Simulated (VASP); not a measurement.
# MgO (Fm-3m) in VASP: single point with PBE+D3(BJ)

Aim: the single point of MgO with PBE+D3(BJ).

Everything below comes from runs of VASP 6.6.1. Logs are shortened: lines on timing, memory, paths and dates and some standing lists are left out, and cuts for length are marked.

**What was measured.**

From “Electronic structure of alkaline earth and post-transition metal oxides”, 2009, arxiv:0908.1581, for a bulk crystal of MgO: band gap 7.83 eV.

How close the calculation comes is told below.

**1. The cell of the first run**

The structure is cubic, space group Fm-3m (No. 225). Conventional cell: a = 4.208 Å, b = 4.208 Å, c = 4.208 Å, α = 90.00°, β = 90.00°, γ = 90.00°. Within 2.8 Å of Mg (site symmetry m-3m) lie 6 O at 2.10 Å. Within 2.8 Å of O (site symmetry m-3m) lie 6 Mg at 2.10 Å.

**2. Single point, PBE+D3(BJ)**

INCAR reads:

```
SYSTEM = MgO
  PREC = Accurate
  ENCUT = 840
  EDIFF = 1E-6
  ISMEAR = 0
  SIGMA = 0.02
  LREAL = .FALSE.
  LASPH = .TRUE.
  NELM = 120
  ALGO = Normal
  ISIF = 2
  LWAVE = .FALSE.
  LCHARG = .FALSE.
  GGA = PE
  IVDW = 12
  NBANDS = 15
  GGA_COMPAT = .FALSE.
```

KPOINTS reads:

```
regular mesh
0
G
  10 10 10
  0 0 0
```

POSCAR reads:

```
MgO
1.0
    0.0000000000      2.1041969110      2.1041969110
    2.1041969110      0.0000000000      2.1041969110
    2.1041969110      2.1041969110      0.0000000000
Mg O
1 1
Direct
    0.0000000000      0.0000000000      0.0000000000
    0.5000000000      0.5000000000      0.5000000000
```

Potentials or basis: VASP PAW PBE potentials, release 64 (Mg_sv, O).

Launch:

```sh
cat potpaw_PBE.64/Mg_sv/POTCAR potpaw_PBE.64/O/POTCAR > POTCAR
mpirun -np 1 vasp_std > vasp.out
```

OUTCAR:

```text
SYSTEM = MgO
   PREC = Accurate
   ENCUT = 840
   EDIFF = 1E-6
   ISMEAR = 0
   LREAL = .FALSE.
   LASPH = .TRUE.
   NELM = 120
   ISIF = 2
   GGA = PE
   IVDW = 12
 IVDW          = 12

 ion  position               nearest neighbor table
   1  0.000  0.000  0.000-   2 2.10   2 2.10   2 2.10   2 2.10   2 2.10   2 2.10
   2  0.500  0.500  0.500-   1 2.10   1 2.10   1 2.10   1 2.10   1 2.10   1 2.10

  LATTYP: Found a face centered cubic cell.
 ALAT       =     4.2083938220

  Lattice vectors:

 A1 = (   0.0000000000,   2.1041969110,   2.1041969110)
 A2 = (   2.1041969110,   0.0000000000,   2.1041969110)
 A3 = (   2.1041969110,   2.1041969110,   0.0000000000)

Analysis of symmetry for initial positions (statically):
=====================================================================
 Subroutine PRICEL returns:
 Original cell was already a primitive cell.

 Routine SETGRP: Setting up the symmetry group for a
 face centered cubic supercell.

 Subroutine GETGRP returns: Found 48 space group operations
 (whereof 48 operations were pure point group operations)
 out of a pool of 48 trial point group operations.

The static configuration has the point symmetry O_h .

Analysis of symmetry for dynamics (positions and initial velocities):
=====================================================================
 Subroutine PRICEL returns:
 Original cell was already a primitive cell.

 Routine SETGRP: Setting up the symmetry group for a
 face centered cubic supercell.

 Subroutine GETGRP returns: Found 48 space group operations
 (whereof 48 operations were pure point group operations)
 out of a pool of 48 trial point group operations.

The dynamic configuration has the point symmetry O_h .

 Subroutine INISYM returns: Found 48 space group operations
 (whereof 48 operations are pure point group operations),
 and found     1 'primitive' translations

----------------------------------------------------------------------------------------

                                     Primitive cell

  volume of cell :      18.6333

  direct lattice vectors                    reciprocal lattice vectors
     0.000000000  2.104196911  2.104196911    -0.237620347  0.237620347  0.237620347
     2.104196911  0.000000000  2.104196911     0.237620347 -0.237620347  0.237620347
     2.104196911  2.104196911  0.000000000     0.237620347  0.237620347 -0.237620347

  length of vectors
     2.975783809  2.975783809  2.975783809     0.411570514  0.411570514  0.411570514

  position of ions in fractional coordinates (direct lattice)
     0.000000000  0.000000000  0.000000000
     0.500000000  0.500000000  0.500000000

  ion indices of the primitive-cell ions
   primitive index   ion index
                 1           1
                 2           2

----------------------------------------------------------------------------------------

 KPOINTS: regular mesh

Automatic generation of k-mesh.
 Grid dimensions read from file:
 generate k-points for:   10   10   10

 Generating k-lattice:

  Cartesian coordinates                     Fractional coordinates (reciprocal lattice)
    -0.023762035  0.023762035  0.023762035     0.100000000  0.000000000  0.000000000
     0.023762035 -0.023762035  0.023762035     0.000000000  0.100000000  0.000000000
     0.023762035  0.023762035 -0.023762035     0.000000000  0.000000000  0.100000000

  Length of vectors
     0.041157051  0.041157051  0.041157051

  Shift w.r.t. Gamma in fractional coordinates (k-lattice)
     0.000000000  0.000000000  0.000000000

 Subroutine IBZKPT returns following result:
 ===========================================

 Found     47 irreducible k-points:

 Following reciprocal coordinates:
            Coordinates               Weight
  0.000000  0.000000  0.000000      1.000000
  0.100000  0.000000  0.000000      8.000000
  0.200000  0.000000  0.000000      8.000000
  0.300000  0.000000  0.000000      8.000000
  0.400000  0.000000  0.000000      8.000000
  0.500000  0.000000  0.000000      4.000000
[... 16 lines left out ...]
  0.300000  0.300000  0.000000      6.000000
  0.400000  0.300000  0.000000     24.000000
 [... further k-points ...]
   k-points           NKPTS =     47   k-points in BZ     NKDIM =     47   number of bands    NBANDS=     15
   number of dos      NEDOS =    301   number of ions     NIONS =      2
   total plane-waves  NPLWV =  21952
   dimension x,y,z NGX =    28 NGY =   28 NGZ =   28
   dimension x,y,z NGXF=    56 NGYF=   56 NGZF=   56
   ions per type =               1   1
   NGX,Y,Z   is equivalent  to a cutoff of  15.64, 15.64, 15.64 a.u.
   NGXF,Y,Z  is equivalent  to a cutoff of  31.29, 31.29, 31.29 a.u.
 SYSTEM =  MgO
   PREC   = accura    normal or accurate (medium, high low for compatibility)
   ISTART =      0    job   : 0-new  1-cont  2-samecut
   ICHARG =      2    charge: 1-file 2-atom 10-const
   ISPIN  =      1    spin polarized calculation?
   LNONCOLLINEAR =      F non collinear calculations
   LSORBIT =      F    spin-orbit coupling
   LASPH  =      T    aspherical Exc in radial PAW
   ENCUT  =  840.0 eV  61.74 Ry    7.86 a.u.   7.03  7.03  7.03*2*pi/ulx,y,z
   NELM   =    120;   NELMIN=  2; NELMDL= -5     # of ELM steps
   EDIFF  = 0.1E-05   stopping-criterion for ELM
   LREAL  =      F    real-space projection
   EDIFFG = 0.1E-04   stopping-criterion for IOM
   NSW    =      0    number of steps for IOM
   IBRION =     -1    ionic relax: 0-MD 1-quasi-New 2-CG
   NFREE  =      0    steps in history (QN), initial steepest desc. (CG)
   ISIF   =      2    stress and relaxation
   ISYM   =      2    0-nonsym 1-usesym 2-fastsym
   POTIM  = 0.5000    time-step for ionic-motion
   TEBEG  =    0.0;   TEEND  =   0.0 temperature during run
   PSTRESS=    0.0 pullay stress
   NELECT =      16.0000    total number of electrons
   NUPDOWN=      -1.0000    fix difference up-down
   EMIN   =  10.00;   EMAX   =-10.00  energy-range for DOS
   EFERMI =   0.00;   METHOD = LEGACY
   ISMEAR =     0;   SIGMA  =   0.02  broadening in eV -4-tet -1-fermi 0-gaus
   EFERMI_NEDOS =   21; number of points for ismear=-14 and -15
   IALGO  =     38    algorithm
   IMIX   =      4    mixing-type and parameters
     AMIX     =   0.40;   BMIX     =  1.00
     AMIX_MAG =   1.60;   BMIX_MAG =  1.00
  volume/ion in A,a.u.               =       9.32        62.87
  Fermi-wavevector in a.u.,A,eV,Ry     =   1.556032  2.940474 32.942899  2.421235
  Thomas-Fermi vector in A             =   2.659887
   LORBIT       =      0    0 simple, 1 ext, 2 COOP (PROOUT), +10 PAW based schemes
   GGA     = PE    functional components
   LHFCALC =     F    Hartree Fock is set to
   AEXX    =    0.0000 exact exchange contribution
   IVDW    =    12    specifies the selected vdW correction
   LEPSILON=     F    determine dielectric tensor
   LRPA    =     F    only Hartree local field effects (RPA)
 non-spin polarized calculation
 Gauss-broadening in eV      SIGMA  =   0.02
  energy-cutoff  :      840.00
  volume of cell :       18.63
 maximum number of plane-waves:      1056
   NGX = 13   NGY = 13   NGZ = 13

 number of electron      15.9999994 magnetization

 Free energy of the ion-electron system (eV)
  ---------------------------------------------------
  ext. energy  EPLUGINS =         0.00000000
  ---------------------------------------------------
  free energy    TOTEN  =       -11.87304911 eV

  energy without entropy =      -11.87304911  energy(sigma->0) =      -11.87304911

 E-fermi :   3.0898     XC(G=0): -11.4043

 val. band max:        2.9343316595   @ k =   0.0000   0.0000   0.0000
 cond. band min:       7.6995240847   @ k =   0.0000   0.0000   0.0000
 fundamental gap:      4.7651924252
 Fermi energy:         3.0898046669

 k-point     1 :       0.0000    0.0000    0.0000
  band No.  band energies     occupation
      1     -69.3242      2.00000
      2     -36.0490      2.00000
      3     -36.0490      2.00000
      4     -36.0490      2.00000
      5     -14.3273      2.00000
      6       2.9343      2.00000
      7       2.9343      2.00000
      8       2.9343      2.00000
      9       7.6995      0.00000
     10      18.7551      0.00000
     11      18.7551      0.00000
     12      18.7551      0.00000
     13      22.6750      0.00000
     14      24.4589      0.00000
     15      24.4589      0.00000

 k-point     2 :       0.1000    0.0000    0.0000
  band No.  band energies     occupation
      1     -69.3238      2.00000
      2     -36.0577      2.00000
      3     -36.0500      2.00000
      4     -36.0500      2.00000
      5     -14.2183      2.00000
      6       2.2836      2.00000
      7       2.8662      2.00000
      8       2.8662      2.00000
      9       8.3267      0.00000
     10      17.5048      0.00000
     11      18.9964      0.00000
     12      18.9964      0.00000
     13      23.7447      0.00000
     14      23.7447      0.00000
     15      24.3411      0.00000

 k-point     3 :       0.2000    0.0000    0.0000
  band No.  band energies     occupation
      1     -69.3216      2.00000
      2     -36.0798      2.00000
      3     -36.0522      2.00000
      4     -36.0522      2.00000
      5     -13.9187      2.00000
      6       0.9624      2.00000
      7       2.6939      2.00000
      8       2.6939      2.00000
      9       9.5220      0.00000
     10      15.9935      0.00000
     11      19.4865      0.00000
     12      19.4865      0.00000
     13      23.0558      0.00000
     14      23.0558      0.00000
     15      25.2884      0.00000
[... 343 lines left out ...]
 k-point    23 :       0.3000    0.3000    0.0000
  band No.  band energies     occupation
      1     -69.3172      2.00000
      2     -36.1001      2.00000
      3     -36.0683      2.00000
      4     -36.0683      2.00000
      5     -13.3258      2.00000
      6      -0.2136      2.00000
      7       2.0000      2.00000
      8       2.0000      2.00000
      9      11.8281      0.00000
     10      13.3786      0.00000
     11      17.4194      0.00000
     12      20.9178      0.00000
     13      20.9178      0.00000
     14      27.1160      0.00000
     15      30.3929      0.00000

 k-point    24 :       0.4000    0.3000    0.0000
  band No.  band energies     occupation
      1     -69.3155      2.00000
      2     -36.1109      2.00000
      3     -36.0740      2.00000
      4     -36.0715      2.00000
      5     -13.0806      2.00000
      6      -0.6334      2.00000
      7       1.6346      2.00000
      8       1.8529      2.00000
      9      12.5472      0.00000
     10      13.1305      0.00000
     11      16.5863      0.00000
     12      21.1655      0.00000
     13      21.3712      0.00000
     14      27.8604      0.00000
     15      29.9850      0.00000

 [... further k-points ...]

------------------------ aborting loop because EDIFF is reached ----------------------------------------

 Edisp (eV)   -0.58780

 E8    (eV) :    -0.2302

  FORCE on cell =-STRESS in cart. coord.  units (eV):
  Direction    XX          YY          ZZ          XY          YZ          ZX
  --------------------------------------------------------------------------------------
  -------------------------------------------------------------------------------------
  Total       0.00217     0.00217     0.00217     0.00000    -0.00000     0.00000
  in kB       0.18680     0.18680     0.18680     0.00000    -0.00000     0.00000
  external pressure =        0.19 kB  Pullay stress =        0.00 kB

 VOLUME and BASIS-vectors are now :
 -----------------------------------------------------------------------------
  energy-cutoff  :      840.00
  volume of cell :       18.63
      direct lattice vectors                 reciprocal lattice vectors
     0.000000000  2.104196911  2.104196911    -0.237620347  0.237620347  0.237620347
     2.104196911  0.000000000  2.104196911     0.237620347 -0.237620347  0.237620347
     2.104196911  2.104196911  0.000000000     0.237620347  0.237620347 -0.237620347

 POSITION                                       TOTAL-FORCE (eV/Angst)
 -----------------------------------------------------------------------------------
      0.00000      0.00000      0.00000        -0.000000     -0.000000     -0.000000
      2.10420      2.10420      2.10420         0.000000      0.000000      0.000000
 -----------------------------------------------------------------------------------
    total drift:                                0.000000      0.000000      0.000000

  FREE ENERGIE OF THE ION-ELECTRON SYSTEM (eV)
  ---------------------------------------------------
  free  energy   TOTEN  =       -12.4608442826 eV

  energy  without entropy=      -12.4608442826  energy(sigma->0) =      -12.46084428
```

It took 17 s on 1 thread of Intel Xeon Platinum 8375C at 2.90GHz (Ice Lake), shared host; peak memory 0.18 GiB.

What came out:

```yaml
Free_energy: -12.4608 eV
Pressure: 0.0 GPa
Band_gap_on_the_k_mesh: 4.77 eV
Dispersion_energy_per_atom: -0.294 eV
```

**3. How close it comes**

Step 2. Measured gap of MgO: 7.83 eV (quoted in “Electronic structure of alkaline earth and post-transition metal oxides”, 2009, arxiv:0908.1581). This calculation gives 4.77 eV (-3.06 eV). The value is that of PBE+D3(BJ), without temperature or zero-point motion. Semilocal functionals fall short of measured gaps as a rule.
